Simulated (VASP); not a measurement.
BeCd4Te:

```
Be Cd Te
1.0
     6.05000    0.00000    0.00000
    -3.02500    5.23945    0.00000
     0.00000    0.00000    8.30000
Be Cd Te
2 8 2
Cartesian
  0.0000 3.4930 4.1500
  3.0250 1.7465 4.1500
  1.5125 2.6197 2.4070
  1.5125 2.6197 5.8930
  3.0250 0.0000 5.8930
  3.0250 0.0000 2.4070
  -1.5125 2.6197 2.4070
  -1.5125 2.6197 5.8930
  0.0000 3.4930 0.0000
  3.0250 1.7465 0.0000
  0.0000 0.0000 4.1500
  0.0000 0.0000 0.0000
```

- Program: VASP 6.6.1
- Task: relaxation of cell and atoms
- Functional: PBE
- Potentials or basis: VASP PAW PBE potentials, release 64 (Be, Cd, Te)
- Cutoff: 600 eV
- k mesh: 3 × 3 × 2
- Occupations: gaussian, width 0.2 eV
- Spin: no spin polarisation

At the start: pressure 3.4 GPa; volume 21.92 Å³/atom.

How do energy, volume and symmetry change on relaxing?

Over 4 steps the energy falls by 20.7 meV/atom and the volume is 23.41 Å³/atom (+6.8 %); space group P6/mmm (No. 191, to 0.1 Å) before and after.

Step by step:
| step | energy change (eV) | largest force (eV/Å) | pressure (GPa) | volume (Å³) |
| --- | --- | --- | --- | --- |
| 1 | 0.0000 | 0.2742 | 3.37 | 263.10 |
| 2 | -0.2334 | 0.0984 | -0.16 | 281.00 |
| 3 | -0.2340 | 0.0886 | -0.32 | 282.08 |
| 4 | -0.2478 | 0.0645 | -0.17 | 280.88 |

Final structure:
```yaml
crystal:
  lattice:
    - [6.11837, 0.00000, 0.00000]
    - [-3.05918, 5.29866, 0.00000]
    - [0.00000, 0.00000, 8.66395]
  atoms:
    - { symbol: Be, position: [0.33333, 0.66667, 0.50000] }
    - { symbol: Be, position: [0.66667, 0.33333, 0.50000] }
    - { symbol: Cd, position: [0.50000, 0.50000, 0.28775] }
    - { symbol: Cd, position: [0.50000, 0.50000, 0.71225] }
    - { symbol: Cd, position: [0.50000, 0.00000, 0.71225] }
    - { symbol: Cd, position: [0.50000, 0.00000, 0.28775] }
    - { symbol: Cd, position: [0.00000, 0.50000, 0.28775] }
    - { symbol: Cd, position: [0.00000, 0.50000, 0.71225] }
    - { symbol: Cd, position: [0.33333, 0.66667, 0.00000] }
    - { symbol: Cd, position: [0.66667, 0.33333, 0.00000] }
    - { symbol: Te, position: [0.00000, 0.00000, 0.50000] }
    - { symbol: Te, position: [0.00000, 0.00000, 0.00000] }
```

Caveat: the k points lie up to 0.40 Å⁻¹ apart in the final cell; the relaxation stopped at a loose force limit of 0.08 eV/Å, so its end isn't a converged minimum.

Run time: the PBE cell relaxation behind this (12 atoms in its input) took 12 min (wall time) on one MPI rank of virtual AMD Turin. The command was `mpirun -np 1 vasp_std > vasp.out`. The host was shared with other jobs.
